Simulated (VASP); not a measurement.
Write the native input for VASP 6.6.1 that does the following.

```yaml
Task: single point
Functional: r2SCAN
Potentials_or_basis: VASP PAW PBE potentials, release 64 (Ga_d, P, In_d)
Cutoff: 550 eV
k_mesh: 6 × 6 × 4
Occupations: gaussian, width 0.01 eV
Spin: no spin polarisation
Dipole_correction: no
Further_INCAR_settings: ALGO = Normal; EDIFF = 1e-06; NBANDS = 26
```

The system is InGaP2.

```
Ga P In
1.0
     4.00433    0.00000    0.00000
     0.00000    4.00433    0.00000
     0.00000    0.00000    5.71260
Ga P In
1 2 1
Direct
  0.00000 0.00000 0.00000
  0.00000 0.50000 0.22865
  0.50000 0.00000 0.77135
  0.50000 0.50000 0.50000
```

These files were run (other wordings do the same):

POSCAR

```
InGaP2
1.0
    4.0043302166      0.0000000000      0.0000000000
    0.0000000000      4.0043302166      0.0000000000
    0.0000000000      0.0000000000      5.7125965215
Ga P In
1 2 1
Direct
    0.0000000000      0.0000000000      0.0000000000
    0.0000000000      0.5000000000      0.2286480191
    0.5000000000      0.0000000000      0.7713519809
    0.5000000000      0.5000000000      0.5000000000
```

INCAR.step1

```
SYSTEM = InGaP2
  ALGO = Normal
  EDIFF = 1E-5
  ENCUT = 550
  GGA = PE
  GGA_COMPAT = .False.
  ISMEAR = 0
  LASPH = .True.
  LCHARG = .False.
  LREAL = .False.
  LWAVE = .True.
  NBANDS = 26
  NELM = 120
  PREC = Accurate
  SIGMA = 0.01
```

INCAR.step2

```
SYSTEM = InGaP2
  ALGO = Normal
  EDIFF = 1E-6
  ENCUT = 550
  GGA_COMPAT = .False.
  ISIF = 2
  ISMEAR = 0
  ISTART = 1
  LASPH = .True.
  LCHARG = .False.
  LMIXTAU = .True.
  LREAL = .False.
  LWAVE = .False.
  METAGGA = R2SCAN
  NBANDS = 26
  NELM = 120
  PREC = Accurate
  SIGMA = 0.01
```

KPOINTS

```
k-points
0
Gamma
  6 6 4
  0 0 0
```

Potentials or basis: VASP PAW PBE potentials, release 64 (Ga_d, P, In_d).

Command:

```console
$ cat potpaw_PBE.64/Ga_d/POTCAR potpaw_PBE.64/P/POTCAR potpaw_PBE.64/In_d/POTCAR > POTCAR
$ cp INCAR.step1 INCAR
$ mpirun -np 1 vasp_std > vasp.out
$ cp INCAR.step2 INCAR
$ mpirun -np 1 vasp_std > vasp.out
```

It gave:

The pressure is -0.1 GPa. The largest force is 0.010 eV/Å and the band gap on the k mesh is 1.35 eV, direct.

Caveat: the PAW data sets were made with another functional, which shifts forces and pressure a little; spin-orbit coupling is left out, which moves the levels of the heavy elements.

It took 100 s on 1 thread of Intel(R) Xeon(R) 6975P-C (Granite Rapids) (shared host), peak memory 0.27 GiB.
